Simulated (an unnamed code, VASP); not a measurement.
**Two plane-wave programs on Na4H**

```
Na H
1.0
     7.26651    0.00000    0.00000
    -2.42217    6.85093    0.00000
     0.00000    0.00000   20.96654
Na H
8 2
Direct
  0.25000 0.25000 0.19078
  0.25000 0.75000 0.19078
  0.75000 0.25000 0.19078
  0.75000 0.75000 0.19078
  0.00000 0.00000 0.33227
  0.00000 0.50000 0.33227
  0.50000 0.00000 0.33227
  0.50000 0.50000 0.33227
  0.98432 0.33333 0.41478
  0.34901 0.33333 0.41478
```

Alike in both runs: task single point; functional PBE; k mesh 4 × 4 × 1; occupations gaussian, width 0.1 eV; no spin polarisation.

```csv
,VASP,unnamed code
version,VASP 6.6.1,unnamed code
potentials or method,"VASP PAW PBE potentials, release 64 (Na_pv, H)","scalar-relativistic, plane waves, PAW"
plane-wave cutoff (eV),400,420
valence electrons in the cell,58,74
```

```tsv
	VASP	unnamed code	unnamed code less VASP
gap on the k mesh at the Fermi level (eV)	none	none	-
rms of the force components (eV/Å)	0.250	0.251	+0.0017
```

Atom by atom the forces differ by 0.003 eV/Å (rms over components). A gap of «none» marks a metal or a gap that the smearing closes. VASP's potentials hold 58 valence electrons a cell and the unnamed code's 74, so a difference there can come from the potentials and not from the codes.

Cost of the runs:

- unnamed code: 20 s of wall time on 1 thread of an AMD EPYC 7R43 (Zen 3), started by `dft run input.yaml --threads 1 --pin off --max-ram 3072MiB --backend cpu --events-out ev --progress --plain --runs-dir out`.

Each run was timed once on a host shared with other jobs, which can slow it. A time includes anything else that the run computed. The unnamed code was a development build. These times show the scale of the cost.
